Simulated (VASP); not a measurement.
# Cm (Fm-3m) in VASP: single point with PBE

Aim: the single point of Cm with PBE.

Everything below comes from runs of VASP 6.6.1. Logs are shortened: lines on timing, memory, paths and dates and some standing lists are left out, and cuts for length are marked.

### Step 1. The cell of the first run

The structure is cubic, space group Fm-3m (No. 225). The conventional cell has a = 4.931 Å, b = 4.931 Å, c = 4.931 Å, α = 90.00°, β = 90.00°, γ = 90.00°. Cm (site symmetry m-3m) has 12 Cm at 3.49 Å within 4.6 Å.

This isn't the form of Cm at room conditions, which is double hcp.

### Step 2. Single point, PBE

The input, INCAR:

```
PREC = Accurate
ENCUT = 500
EDIFF = 1E-6
ISMEAR = -1
SIGMA = 0.13605693000000002
LREAL = False
LASPH = True
NELM = 200
ALGO = Normal
ISIF = 2
LWAVE = False
LCHARG = True
GGA = PE
LELF = True
LVHAR = True
NBANDS = 15
GGA_COMPAT = False
LMAXMIX = 6
```

The input, KPOINTS:

```
regular mesh
0
Gamma
  12 12 12
```

The input, POSCAR:

```
Cm
1.0
    0.0000000000      2.4654719886      2.4654719886
    2.4654719886      0.0000000000      2.4654719886
    2.4654719886      2.4654719886      0.0000000000
Cm
1
Direct
    0.0000000000      0.0000000000      0.0000000000
```

Potentials or basis: VASP PAW PBE potentials, release 64 (Cm).

Started as:

```console
$ cat potpaw_PBE.64/Cm/POTCAR > POTCAR
$ mpirun -np 1 vasp_std > vasp.out
```

OUTCAR:

```text
PREC = Accurate
   ENCUT = 500
   EDIFF = 1E-6
   ISMEAR = -1
   LREAL = False
   LASPH = True
   NELM = 200
   ISIF = 2
   GGA = PE

 ion  position               nearest neighbor table
   1  0.000  0.000  0.000-

  LATTYP: Found a face centered cubic cell.
 ALAT       =     4.9309439772

  Lattice vectors:

 A1 = (   0.0000000000,   2.4654719886,   2.4654719886)
 A2 = (   2.4654719886,   0.0000000000,   2.4654719886)
 A3 = (   2.4654719886,   2.4654719886,   0.0000000000)

Analysis of symmetry for initial positions (statically):
=====================================================================
 Subroutine PRICEL returns:
 Original cell was already a primitive cell.

 Routine SETGRP: Setting up the symmetry group for a
 face centered cubic supercell.

 Subroutine GETGRP returns: Found 48 space group operations
 (whereof 48 operations were pure point group operations)
 out of a pool of 48 trial point group operations.

The static configuration has the point symmetry O_h .

Analysis of symmetry for dynamics (positions and initial velocities):
=====================================================================
 Subroutine PRICEL returns:
 Original cell was already a primitive cell.

 Routine SETGRP: Setting up the symmetry group for a
 face centered cubic supercell.

 Subroutine GETGRP returns: Found 48 space group operations
 (whereof 48 operations were pure point group operations)
 out of a pool of 48 trial point group operations.

The dynamic configuration has the point symmetry O_h .

 Subroutine INISYM returns: Found 48 space group operations
 (whereof 48 operations are pure point group operations),
 and found     1 'primitive' translations

----------------------------------------------------------------------------------------

                                     Primitive cell

  volume of cell :      29.9730

  direct lattice vectors                    reciprocal lattice vectors
     0.000000000  2.465471989  2.465471989    -0.202800925  0.202800925  0.202800925
     2.465471989  0.000000000  2.465471989     0.202800925 -0.202800925  0.202800925
     2.465471989  2.465471989  0.000000000     0.202800925  0.202800925 -0.202800925

  length of vectors
     3.486703924  3.486703924  3.486703924     0.351261506  0.351261506  0.351261506

  position of ions in fractional coordinates (direct lattice)
     0.000000000  0.000000000  0.000000000

  ion indices of the primitive-cell ions
   primitive index   ion index
[... 81 lines left out ...]
   POTIM  = 0.5000    time-step for ionic-motion
   TEBEG  =    0.0;   TEEND  =   0.0 temperature during run
   PSTRESS=    0.0 pullay stress
   NELECT =      18.0000    total number of electrons
   NUPDOWN=      -1.0000    fix difference up-down
   EMIN   =  10.00;   EMAX   =-10.00  energy-range for DOS
   EFERMI =   0.00;   METHOD = LEGACY
   ISMEAR =    -1;   SIGMA  =   0.14  broadening in eV -4-tet -1-fermi 0-gaus
   EFERMI_NEDOS =   21; number of points for ismear=-14 and -15
   IALGO  =     38    algorithm
   IMIX   =      4    mixing-type and parameters
     AMIX     =   0.40;   BMIX     =  1.00
     AMIX_MAG =   1.60;   BMIX_MAG =  1.00
  volume/ion in A,a.u.               =      29.97       202.27
  Fermi-wavevector in a.u.,A,eV,Ry     =   1.381197  2.610084 25.955901  1.907705
  Thomas-Fermi vector in A             =   2.506004
   LORBIT       =      0    0 simple, 1 ext, 2 COOP (PROOUT), +10 PAW based schemes
   GGA     = PE    functional components
   LHFCALC =     F    Hartree Fock is set to
   AEXX    =    0.0000 exact exchange contribution
   IVDW    =     0    specifies the selected vdW correction
   LEPSILON=     F    determine dielectric tensor
   LRPA    =     F    only Hartree local field effects (RPA)
 non-spin polarized calculation
  energy-cutoff  :      500.00
  volume of cell :       29.97
 maximum number of plane-waves:       778
 NGX is ok and might be reduce to    28
   NGX = 13   NGY = 13   NGZ = 13

 number of electron      18.0000000 magnetization

 Free energy of the ion-electron system (eV)
  ---------------------------------------------------
  ext. energy  EPLUGINS =         0.00000000
  ---------------------------------------------------
  free energy    TOTEN  =       -13.83689034 eV

  energy without entropy =      -13.00681646  energy(sigma->0) =      -13.42185340

 E-fermi :   9.2069     XC(G=0): -11.0792

 val. band max:        9.2031809493   @ k =  -0.3333   0.2500   0.0000
 cond. band min:       9.2096824785   @ k =   0.4167   0.2500   0.0833
 fundamental gap:      0.0065015292
 Fermi energy:         9.2069238679

 k-point     1 :       0.0000    0.0000    0.0000
  band No.  band energies     occupation
      1     -40.2234      2.00000
      2      -9.8723      2.00000
      3      -9.8723      2.00000
      4      -9.8723      2.00000
      5       4.0874      2.00000
      6       8.4977      1.98917
      7       8.9418      1.75063
      8       8.9418      1.75063
      9       8.9418      1.75063
     10       9.5886      0.11405
     11       9.5886      0.11405
     12       9.5886      0.11405
     13      12.0022      0.00000
     14      12.0022      0.00000
[... 401 lines left out ...]
      2     -11.2398      2.00000
      3     -10.3581      2.00000
      4     -10.1238      2.00000
      5       7.8418      1.99991
      6       8.5315      1.98613
      7       8.9416      1.75099
      8       8.9705      1.70075
      9       9.2792      0.74051
     10       9.3482      0.52287
     11       9.4616      0.26666
     12       9.5062      0.19962
     13      10.8929      0.00001
     14      12.1038      0.00000
     15      12.6794      0.00000

 [... further k-points ...]

------------------------ aborting loop because EDIFF is reached ----------------------------------------

  FORCE on cell =-STRESS in cart. coord.  units (eV):
  Direction    XX          YY          ZZ          XY          YZ          ZX
  --------------------------------------------------------------------------------------
  -------------------------------------------------------------------------------------
  Total       -2.5011555     -2.5011555     -2.5011555      0.0000000      0.0000000      0.0000000
  in kB     -133.6968155   -133.6968155   -133.6968155      0.0000000      0.0000000      0.0000000
  external PRESSURE =    -133.6968155 kB  Pullay stress =       0.0000000 kB

 VOLUME and BASIS-vectors are now :
 -----------------------------------------------------------------------------
  energy-cutoff  :      500.00
  volume of cell :       29.97
      direct lattice vectors                 reciprocal lattice vectors
     0.000000000  2.465471989  2.465471989    -0.202800925  0.202800925  0.202800925
     2.465471989  0.000000000  2.465471989     0.202800925 -0.202800925  0.202800925
     2.465471989  2.465471989  0.000000000     0.202800925  0.202800925 -0.202800925

 POSITION                                       TOTAL-FORCE (eV/Angst)
 -----------------------------------------------------------------------------------
      0.00000      0.00000      0.00000         0.000000      0.000000      0.000000
 -----------------------------------------------------------------------------------
    total drift:                               -0.000000      0.000000      0.000000

  FREE ENERGIE OF THE ION-ELECTRON SYSTEM (eV)
  ---------------------------------------------------
  free  energy   TOTEN  =       -13.8368903395 eV

  energy  without entropy=      -13.0068164566  energy(sigma->0) =      -13.42185340
```

OSZICAR:

```text
N       E                     dE             d eps       ncg     rms          rms(c)
DAV:   1     0.107393434621E+03    0.10739E+03   -0.82303E+03  2192   0.163E+03
DAV:   2    -0.692171757241E+01   -0.11432E+03   -0.10514E+03  2584   0.236E+02
DAV:   3    -0.201390555036E+02   -0.13217E+02   -0.12845E+02  2510   0.892E+01
DAV:   4    -0.209582783873E+02   -0.81922E+00   -0.81346E+00  3711   0.198E+01
DAV:   5    -0.209664125048E+02   -0.81341E-02   -0.81337E-02  2520   0.189E+00    0.142E+01
DAV:   6    -0.338333351480E+02   -0.12867E+02   -0.26101E+02  2377   0.885E+01    0.111E+02
DAV:   7    -0.170526552904E+02    0.16781E+02   -0.17984E+01  2691   0.487E+01    0.438E+01
DAV:   8    -0.138026923727E+02    0.32500E+01   -0.10408E+01  2257   0.345E+01    0.632E+00
DAV:   9    -0.138447437529E+02   -0.42051E-01   -0.50405E-01  3191   0.660E+00    0.541E+00
DAV:  10    -0.138432765924E+02    0.14672E-02   -0.98594E-02  2698   0.314E+00    0.184E+00
DAV:  11    -0.138368595735E+02    0.64170E-02   -0.23616E-02  2535   0.183E+00    0.201E-01
DAV:  12    -0.138369905688E+02   -0.13100E-03   -0.93134E-04  3344   0.326E-01    0.115E-01
DAV:  13    -0.138369415690E+02    0.49000E-04   -0.15597E-04  3039   0.107E-01    0.799E-02
DAV:  14    -0.138368911403E+02    0.50429E-04   -0.12105E-04  2538   0.119E-01    0.278E-02
DAV:  15    -0.138368903869E+02    0.75340E-06   -0.21644E-05  3292   0.439E-02    0.185E-02
DAV:  16    -0.138368903395E+02    0.47379E-07   -0.13575E-06  1349   0.128E-02
   1 F= -.13836890E+02 E0= -.13421853E+02  d E =-.830074E+00
```

Run time: 48 s. Hardware: 1 thread of AMD EPYC 7R43 (Zen 3), shared host; peak memory 0.17 GiB.

Results:

* Free energy: -13.8369 eV
* Pressure: -13.4 GPa
* Band gap on the k mesh: zero (bands 9 and 10 overlap by 0.16 eV)

Caveat: the cell stands under tension; spin-orbit coupling is left out, which moves the levels of the heavy elements. Spin polarisation is off, so any magnetic state and its effect on volume and gap are missing.
